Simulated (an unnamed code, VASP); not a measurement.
Co: VASP beside the unnamed code

File INCAR:

```
SYSTEM = Co
PREC = Accurate
ENCUT = 600
EDIFF = 1E-6
ISMEAR = 1
SIGMA = 0.2
LREAL = .False.
LASPH = .True.
NELM = 120
ALGO = Normal
ISIF = 2
LWAVE = .False.
LCHARG = .False.
NBANDS = 16
GGA_COMPAT = .False.
```

KPOINTS

```
regular mesh
0
Gamma
  15 15 8
  0 0 0
```

POSCAR

```
Co
1.0
    2.3995686430      0.0000000000      0.0000000000
   -1.1997843215      2.0780874030      0.0000000000
    0.0000000000      0.0000000000      3.8656883379
Co
2
Direct
    0.3333333333      0.6666666667      0.2500000000
    0.6666666667      0.3333333333      0.7500000000
```

Input for the unnamed code:

```yaml
crystal:
  lattice:
    - [2.399568643, 0.0, 0.0]
    - [-1.1997843215, 2.078087403, 0.0]
    - [0.0, 0.0, 3.8656883379]
  atoms:
    - { symbol: Co, position: [0.3333333333, 0.6666666667, 0.25] }
    - { symbol: Co, position: [0.6666666667, 0.3333333333, 0.75] }
hamiltonian:
  xc: lda
  pseudopotentials:
    kind: paw
    paw:
      Co: "pseudopotentials/Co.paw"
basis:
  ecutwfc: 420
  fft_grid_basis: typed
kpoints:
  mp_grid: { grid: [15, 15, 8], shift: [0, 0, 0] }
magnetization:
  spin_polarized: false
scf:
  occupations: { method: cold, width: 0.2 }
  lower_state_search: "off"
output:
  stress: true
```

Alike in both runs: task single point; functional LDA; k mesh 15 × 15 × 8; no spin polarisation.

|  | VASP | unnamed code |
| --- | --- | --- |
| version | VASP 6.6.1 | unnamed code |
| potentials or method | VASP PAW LDA potentials, release 64 (Co) | plane waves (420 eV) with PAW, scalar-relativistic |
| plane-wave cutoff (eV) | 600 | 420 |
| occupations | methfessel-paxton of order 1, width 0.2 eV | cold, width 0.2 eV |
| valence electrons in the cell | 18 | 34 |

|  | VASP | unnamed code | unnamed code less VASP |
| --- | --- | --- | --- |
| pressure (GPa) | -2.1 | -1.0 | +1.11 |
| traceless stress, the component that is largest in VASP (GPa) | 0.15 | 0.07 | -0.076 |

The unnamed code warns that its potentials were made for another functional, while VASP's fit it. LDA's correlation is that of Perdew and Zunger in VASP and of Perdew and Wang (1992) in the unnamed code. VASP's potentials hold 18 valence electrons a cell and the unnamed code's 34, so a difference there can come from the potentials and not from the codes.

Run times:

- unnamed code: 2.6 s of wall time on 2 threads of an Arm Neoverse N1, started by `dft run input.yaml --threads 2 --pin off --max-ram 5120MiB --backend cpu --events-out ev --progress --plain --runs-dir out`.

Each time is that of a single run on a shared host, so it is rough. A run may also have computed things that aren't shown. The unnamed code was a development build. These times show the scale of the cost.
